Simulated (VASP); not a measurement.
Set up this calculation in VASP 6.6.1, as the native input.

```
Task                   : single point
Functional             : PBE
Potentials or basis    : VASP PAW PBE potentials, release 64 (Tl_d, Ga_d)
Cutoff                 : 520 eV
k mesh                 : 6 × 6 × 2
Occupations            : gaussian, width 0.1 eV
Spin                   : no spin polarisation
Dipole correction      : no
Further INCAR settings : ALGO = Fast; EDIFF = 1e-06; NBANDS = 48
```

The structure of Tl5Ga lies in POSCAR:

```
Tl5Ga
1.0
    5.6403674600      0.0000000000      0.0000000000
   -2.8201837300      4.8847015100      0.0000000000
    0.0000000000      0.0000000000      7.6922202000
Tl Ga
5 1
Direct
    0.0000000000      0.0000000000      0.3039052600
    0.0000000000      0.0000000000      0.6960947400
    0.5000000000      0.0000000000      0.0000000000
    0.0000000000      0.5000000000      0.0000000000
    0.5000000000      0.5000000000      0.0000000000
    0.0000000000      0.0000000000      0.0000000000
```

The cell was generated, and may not be a known phase.

The input as run:

INCAR

```
SYSTEM = Tl5Ga
  PREC = Accurate
  ENCUT = 520
  EDIFF = 1E-6
  ISMEAR = 0
  SIGMA = 0.1
  LREAL = .FALSE.
  LASPH = .TRUE.
  NELM = 80
  ALGO = Fast
  ISIF = 2
  LWAVE = .FALSE.
  LCHARG = .FALSE.
  GGA = PE
  NBANDS = 48
```

KPOINTS

```
regular mesh
0
G
  6 6 2
  0 0 0
```

Potentials or basis: VASP PAW PBE potentials, release 64 (Tl_d, Ga_d).

Launch:

```sh
$ cat potpaw_PBE.64/Tl_d/POTCAR potpaw_PBE.64/Ga_d/POTCAR > POTCAR
$ mpirun -np 1 vasp_std > vasp.out
```

It gave:

```json
{
 "Pressure": "14.5 GPa",
 "Largest force": "3.730 eV/Å",
 "Band gap on the k mesh": "zero (bands 39 and 40 overlap by 2.08 eV)"
}
```

Caveat: the k points lie up to 0.41 Å⁻¹ apart, too coarse for converged energies and pressures of a metal; spin-orbit coupling is left out, which moves the levels of the heavy elements; forces of over 1 eV/Å act on the atoms, so gaps and moduli don't describe the material at rest.

Run time: 3 min on 1 thread of Intel(R) Xeon(R) Platinum 8488C (Sapphire Rapids), with other jobs on the host, peak memory 0.38 GiB.
